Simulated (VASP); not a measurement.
Wanted: the native input for a VASP 6.6.1 run.

- Task: electric field gradients
- Functional: PBE
- Potentials or basis: VASP PAW PBE potentials, release 64 (V_sv)
- Cutoff: 520 eV
- k mesh: 19 × 19 × 19
- Occupations: fermi-dirac, width 0.05 eV
- Spin: collinear spin, ferromagnetic start
- Starting moments: [1.5] μB
- Dipole correction: no
- Further INCAR settings: ALGO = Normal; EDIFF = 1e-08; NBANDS = 16

The structure of V lies in POSCAR:

```
V
1.0
    0.0000000000      1.9395773324      1.9395773324
    1.9395773324      0.0000000000      1.9395773324
    1.9395773324      1.9395773324      0.0000000000
V
1
Direct
    0.0000000000      0.0000000000      0.0000000000
```

This isn't the form of V at room conditions, which is bcc.

One way to write it, as run:

INCAR

```
SYSTEM = V
ALGO     = Normal         ! electronic algorithm
EDIFF    = 1E-8           ! SCF threshold, eV
ENCUT    = 520            ! plane-wave cutoff, eV
GGA      = PE             ! functional
ISIF     = 2              ! what is computed and relaxed
ISMEAR   = -1             ! smearing method
ISPIN    = 2              ! spin polarisation
LASPH    = .True.         ! aspherical terms in the spheres
LCHARG   = .False.        ! write CHGCAR
LEFG     = .True.       
LMAXMIX  = 4              ! l up to which the mixer works
LORBIT   = 11             ! projections on sites
LREAL    = .False.        ! projectors in reciprocal space
LWAVE    = .False.        ! write WAVECAR
MAGMOM   = 1.5            ! initial moments
NBANDS   = 16             ! bands
NELM     = 150            ! most SCF steps
PREC     = Accurate       ! precision mode
SIGMA    = 0.05           ! smearing width, eV
```

KPOINTS

```
k-points
0
Gamma
  19 19 19
  0 0 0
```

Potentials or basis: VASP PAW PBE potentials, release 64 (V_sv).

Launch:

```bash
$ cat potpaw_PBE.64/V_sv/POTCAR > POTCAR
$ mpirun -np 1 vasp_std > vasp.out
```

It gave:

* Pressure: -7.6 GPa
* Net moment: 0.00 μB per cell
* Largest electric field gradient by atom: under 0.05 V/Å² on every atom
* Valence electrons inside the program's atomic spheres: V 11.51

Caveat: the cell stands under tension; the moments typed at the start vanished in this run.

Run time: 76 s on 1 thread of Intel(R) Xeon(R) Platinum 8259CL CPU @ 2.50GHz (Skylake/Cascade Lake) (shared host), peak memory 0.19 GiB.
